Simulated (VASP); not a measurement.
# Cd (P6_3/mmc) in VASP: a series of runs

The runs below take Cd through single point, with PBEsol.

Program: VASP 6.6.1. These are calculated values, not measurements. Logs are shortened: lines on timing, memory, paths and dates and some standing lists are left out, and cuts for length are marked.

## 1. The cell of the first run

The structure is hexagonal, space group P6_3/mmc (No. 194). The conventional cell has a = 3.018 Å, b = 3.018 Å, c = 5.692 Å, α = 90.00°, β = 90.00°, γ = 120.00°. Cd (site symmetry -6m2) has 12 Cd at 3.02 to 3.34 Å within 4.0 Å.

## 2. Single point, PBEsol (22.45 Å³/atom)

File INCAR:

```
ALGO = Normal
EDIFF = 1E-7
ENCUT = 520
GGA = PS
ISIF = 2
ISMEAR = -1
LASPH = T
LCHARG = F
LREAL = F
LWAVE = F
NBANDS = 19
NELM = 100
PREC = Accurate
SIGMA = 0.05
```

File KPOINTS:

```
k-points
0
Gamma
  14 14 7
```

File POSCAR:

```
Cd
1.0
    3.0180726944      0.0000000000      0.0000000000
   -1.5090363471      2.6137276237      0.0000000000
    0.0000000000      0.0000000000      5.6915749249
Cd
2
Direct
    0.3333333333      0.6666666667      0.2500000000
    0.6666666667      0.3333333333      0.7500000000
```

Potentials or basis: VASP PAW PBE potentials, release 64 (Cd).

Command:

```bash
$ cat potpaw_PBE.64/Cd/POTCAR > POTCAR
$ mpirun -np 1 vasp_std > vasp.out
```

OUTCAR:

```text
EDIFF = 1E-7
   ENCUT = 520
   GGA = PS
   ISIF = 2
   ISMEAR = -1
   LASPH = T
   LREAL = F
   NELM = 100
   PREC = Accurate

 ion  position               nearest neighbor table
   1  0.333  0.667  0.250-   2 3.34   2 3.34   2 3.34   2 3.34   2 3.34   2 3.34
   2  0.667  0.333  0.750-   1 3.34   1 3.34   1 3.34   1 3.34   1 3.34   1 3.34

  LATTYP: Found a hexagonal cell.
 ALAT       =     3.0180726944
 C/A-ratio  =     1.8858309594

  Lattice vectors:

 A1 = (   3.0180726944,   0.0000000000,   0.0000000000)
 A2 = (  -1.5090363471,   2.6137276237,   0.0000000000)
 A3 = (   0.0000000000,   0.0000000000,   5.6915749249)

Analysis of symmetry for initial positions (statically):
=====================================================================
 Subroutine PRICEL returns:
 Original cell was already a primitive cell.

 Routine SETGRP: Setting up the symmetry group for a
 hexagonal supercell.

 Subroutine GETGRP returns: Found 24 space group operations
 (whereof 12 operations were pure point group operations)
 out of a pool of 24 trial point group operations.

The static configuration has the point symmetry D_3d.
 The point group associated with its full space group is D_6h.

Analysis of symmetry for dynamics (positions and initial velocities):
=====================================================================
 Subroutine PRICEL returns:
 Original cell was already a primitive cell.

 Routine SETGRP: Setting up the symmetry group for a
 hexagonal supercell.

 Subroutine GETGRP returns: Found 24 space group operations
 (whereof 12 operations were pure point group operations)
 out of a pool of 24 trial point group operations.

The dynamic configuration has the point symmetry D_3d.
 The point group associated with its full space group is D_6h.

 Subroutine INISYM returns: Found 24 space group operations
 (whereof 12 operations are pure point group operations),
 and found     1 'primitive' translations

----------------------------------------------------------------------------------------

                                     Primitive cell

  volume of cell :      44.8975

  direct lattice vectors                    reciprocal lattice vectors
[... 80 lines left out ...]
   ICHARG =      2    charge: 1-file 2-atom 10-const
   ISPIN  =      1    spin polarized calculation?
   LNONCOLLINEAR =      F non collinear calculations
   LSORBIT =      F    spin-orbit coupling
   LASPH  =      T    aspherical Exc in radial PAW
   ENCUT  =  520.0 eV  38.22 Ry    6.18 a.u.   5.61  5.61 10.58*2*pi/ulx,y,z
   NELM   =    100;   NELMIN=  2; NELMDL= -5     # of ELM steps
   EDIFF  = 0.1E-06   stopping-criterion for ELM
   LREAL  =      F    real-space projection
   EDIFFG = 0.1E-05   stopping-criterion for IOM
   NSW    =      0    number of steps for IOM
   IBRION =     -1    ionic relax: 0-MD 1-quasi-New 2-CG
   NFREE  =      0    steps in history (QN), initial steepest desc. (CG)
   ISIF   =      2    stress and relaxation
   ISYM   =      2    0-nonsym 1-usesym 2-fastsym
   POTIM  = 0.5000    time-step for ionic-motion
   TEBEG  =    0.0;   TEEND  =   0.0 temperature during run
   PSTRESS=    0.0 pullay stress
   NELECT =      24.0000    total number of electrons
   NUPDOWN=      -1.0000    fix difference up-down
   EMIN   =  10.00;   EMAX   =-10.00  energy-range for DOS
   EFERMI =   0.00;   METHOD = LEGACY
   ISMEAR =    -1;   SIGMA  =   0.05  broadening in eV -4-tet -1-fermi 0-gaus
   EFERMI_NEDOS =   21; number of points for ismear=-14 and -15
   IALGO  =     38    algorithm
   IMIX   =      4    mixing-type and parameters
     AMIX     =   0.40;   BMIX     =  1.00
     AMIX_MAG =   1.60;   BMIX_MAG =  1.00
  volume/ion in A,a.u.               =      22.45       151.49
  Fermi-wavevector in a.u.,A,eV,Ry     =   1.328631  2.510749 24.017829  1.765261
  Thomas-Fermi vector in A             =   2.457854
   LORBIT       =      0    0 simple, 1 ext, 2 COOP (PROOUT), +10 PAW based schemes
   GGA     = PS    functional components
   LHFCALC =     F    Hartree Fock is set to
   AEXX    =    0.0000 exact exchange contribution
   IVDW    =     0    specifies the selected vdW correction
   LEPSILON=     F    determine dielectric tensor
   LRPA    =     F    only Hartree local field effects (RPA)
 non-spin polarized calculation
  energy-cutoff  :      520.00
  volume of cell :       44.90
 maximum number of plane-waves:      1228
 NGX is ok and might be reduce to    24

 number of electron      23.9999991 magnetization

 Free energy of the ion-electron system (eV)
  ---------------------------------------------------
  ext. energy  EPLUGINS =         0.00000000
  ---------------------------------------------------
  free energy    TOTEN  =        -2.36647727 eV

  energy without entropy =       -2.36004726  energy(sigma->0) =       -2.36326226

 E-fermi :   2.5336     XC(G=0): -11.0026

 val. band max:        2.4836662117   @ k =   0.3571   0.0714   0.0000
 cond. band min:       2.5549052210   @ k =   0.3571   0.1429   0.1429
 fundamental gap:      0.0712390093
 Fermi energy:         2.5335880589

 k-point     1 :       0.0000    0.0000    0.0000
  band No.  band energies     occupation
      1      -7.1584      2.00000
      2      -6.9118      2.00000
      3      -6.5760      2.00000
      4      -6.5760      2.00000
      5      -6.5289      2.00000
      6      -6.5289      2.00000
[... 505 lines left out ...]
      6      -6.3587      2.00000
[... 11 lines left out ...]
     18       8.2502      0.00000
     19      10.3748      0.00000

 [... further k-points ...]

------------------------ aborting loop because EDIFF is reached ----------------------------------------

  FORCE on cell =-STRESS in cart. coord.  units (eV):
  Direction    XX          YY          ZZ          XY          YZ          ZX
  --------------------------------------------------------------------------------------
  -------------------------------------------------------------------------------------
  Total       -0.8734811     -0.8734811     -0.7550385     -0.0000000      0.0000000      0.0000000
  in kB      -31.1703444    -31.1703444    -26.9436975     -0.0000000      0.0000000      0.0000000
  external PRESSURE =     -29.7614621 kB  Pullay stress =       0.0000000 kB

 VOLUME and BASIS-vectors are now :
 -----------------------------------------------------------------------------
  energy-cutoff  :      520.00
  volume of cell :       44.90
      direct lattice vectors                 reciprocal lattice vectors
     3.018072694  0.000000000  0.000000000     0.331337281  0.191297668  0.000000000
    -1.509036347  2.613727624  0.000000000     0.000000000  0.382595337  0.000000000
     0.000000000  0.000000000  5.691574925     0.000000000  0.000000000  0.175698293

 POSITION                                       TOTAL-FORCE (eV/Angst)
 -----------------------------------------------------------------------------------
     -0.00000      1.74249      1.42289        -0.000000     -0.000000      0.000000
      1.50904      0.87124      4.26868         0.000000      0.000000      0.000000
 -----------------------------------------------------------------------------------
    total drift:                                0.000000     -0.000000      0.000000

  FREE ENERGIE OF THE ION-ELECTRON SYSTEM (eV)
  ---------------------------------------------------
  free  energy   TOTEN  =        -2.3664772651 eV

  energy  without entropy=       -2.3600472599  energy(sigma->0) =       -2.36326226
```

OSZICAR:

```text
N       E                     dE             d eps       ncg     rms          rms(c)
DAV:   1     0.175161704782E+03    0.17516E+03   -0.13062E+04  3648   0.126E+03
DAV:   2     0.154589026648E+01   -0.17362E+03   -0.16674E+03  3792   0.331E+02
DAV:   3    -0.252159402537E+01   -0.40675E+01   -0.40600E+01  4193   0.580E+01
DAV:   4    -0.252863006673E+01   -0.70360E-02   -0.70356E-02  4080   0.229E+00
DAV:   5    -0.252865168289E+01   -0.21616E-04   -0.21616E-04  4002   0.122E-01    0.393E+00
DAV:   6    -0.237782647786E+01    0.15083E+00   -0.36365E-01  3996   0.719E+00    0.325E+00
DAV:   7    -0.236803460056E+01    0.97919E-02   -0.26175E-02  3969   0.144E+00    0.185E+00
DAV:   8    -0.236643710460E+01    0.15975E-02   -0.30502E-03  3936   0.668E-01    0.832E-02
DAV:   9    -0.236645569336E+01   -0.18589E-04   -0.33207E-05  4037   0.582E-02    0.398E-02
DAV:  10    -0.236647751064E+01   -0.21817E-04   -0.17044E-05  3931   0.444E-02    0.312E-03
DAV:  11    -0.236647738107E+01    0.12957E-06   -0.93797E-08  3241   0.294E-03    0.140E-03
DAV:  12    -0.236647724631E+01    0.13477E-06   -0.82364E-09  2118   0.805E-04    0.854E-04
DAV:  13    -0.236647726512E+01   -0.18810E-07   -0.84515E-10  2013   0.294E-04
   1 F= -.23664773E+01 E0= -.23632623E+01  d E =-.643001E-02
```

Wall time 30 s (1 thread of Intel Xeon 6975P-C (Granite Rapids), shared host); peak memory 0.2 GiB.

What came out:

```
Free energy            : -2.3665 eV
Pressure               : -3.0 GPa
Band gap on the k mesh : zero (bands 12 and 13 overlap by 4.16 eV)
```

Stress tensor (GPa, compression positive):
```
-3.12  0.00  0.00
 0.00 -3.12  0.00
 0.00  0.00 -2.69
```

Caveat: the PAW data sets were made with another functional, which shifts forces and pressure a little.

## 3. Single point, PBEsol (22.88 Å³/atom)

This run uses another cell than the first one, of 22.88 Å³/atom.

File INCAR:

```
ALGO     = Normal         # electronic algorithm
EDIFF    = 1E-6           # SCF threshold, eV
ENCUT    = 520            # plane-wave cutoff, eV
GGA      = PS             # functional
ISIF     = 2              # what is computed and relaxed
ISMEAR   = -1             # smearing method
LASPH    = True           # aspherical terms in the spheres
LCHARG   = True           # write CHGCAR
LELF     = True           # ELF
LREAL    = False          # projectors in reciprocal space
LVHAR    = True         
LWAVE    = False          # write WAVECAR
NBANDS   = 19             # bands
NELM     = 80             # most SCF steps
PREC     = Accurate       # precision mode
SIGMA    = 0.05           # smearing width, eV
```

KPOINTS is that of step 2.

File POSCAR:

```
Cd
1.0
    3.0372966056      0.0000000000      0.0000000000
   -1.5186483028      2.6303760192      0.0000000000
    0.0000000000      0.0000000000      5.7278279719
Cd
2
Direct
    0.3333333333      0.6666666667      0.2500000000
    0.6666666667      0.3333333333      0.7500000000
```

Potentials or basis: VASP PAW PBE potentials, release 64 (Cd).

Command:

```bash
$ cat potpaw_PBE.64/Cd/POTCAR > POTCAR
$ mpirun -np 1 vasp_std > vasp.out
```

It took 32 s on 1 thread of Intel Xeon 6975P-C (Granite Rapids), shared host; peak memory 0.21 GiB.

It converged, with:

```
Free energy            : -2.3484 eV
Pressure               : -3.7 GPa
Band gap on the k mesh : zero (bands 12 and 13 overlap by 4.06 eV)
```

Stress tensor (GPa, compression positive):
```
-3.97  0.00  0.00
 0.00 -3.97  0.00
 0.00  0.00 -3.19
```

Levels at points of the mesh, in eV from the Fermi level:
| k point | band 8 | band 9 | band 10 | band 11 | band 12 | band 13 | band 14 | band 15 | band 16 | band 17 |
| --- | --- | --- | --- | --- | --- | --- | --- | --- | --- | --- |
| (0.00, 0.00, 0.00) | -8.60 | -8.52 | -8.37 | -8.37 | -3.09 | -2.82 | 10.18 | 14.18 | 14.20 | 14.20 |
| (0.50, 0.00, 0.00) | -8.40 | -8.13 | -8.11 | -2.22 | -1.86 | 1.83 | 2.83 | 2.95 | 5.07 | 8.06 |

Caveat: the cell stands under tension; the PAW data sets were made with another functional, which shifts forces and pressure a little.

(Part 1 of 2 ends here.)

The gap in the log of VASP goes by the Fermi energy; the results here count the filled bands.